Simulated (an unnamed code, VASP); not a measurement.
# As: VASP beside the unnamed code

```
As
1.0
     5.57773    0.00000    0.00000
     0.00000    5.57773    0.00000
     0.00000    0.00000    3.60321
As
4
Direct
  0.00000 0.34930 0.50000
  0.00000 0.65070 0.00000
  0.34930 0.00000 0.75000
  0.65070 0.00000 0.25000
```

Alike in both runs: task relaxation of cell and atoms; functional PBE; k mesh 8 × 8 × 14; occupations gaussian, width 0.1 eV; no spin polarisation.

|  | VASP | unnamed code |
| --- | --- | --- |
| version | VASP 6.6.1 | unnamed code |
| potentials or method | VASP PAW PBE potentials, release 64 (As) | scalar-relativistic, plane waves, PAW |
| plane-wave cutoff (eV) | 600 | 420 |
| valence electrons in the cell | 20 | 60 |

|  | VASP | unnamed code | unnamed code less VASP |
| --- | --- | --- | --- |
| gap on the k mesh at the Fermi level, each at its own relaxed structure (eV) | none | none | - |
| relaxed volume (Å³/atom) | 28.57 | 28.64 | +0.073 |
| relaxed length of the cell vector where the two differ most in proportion (Å) | 5.659 | 5.670 | +0.0107 |

A gap of «none» marks a metal or a gap that the smearing closes. VASP's potentials hold 20 valence electrons a cell and the unnamed code's 60, so a difference there can come from the potentials and not from the codes.
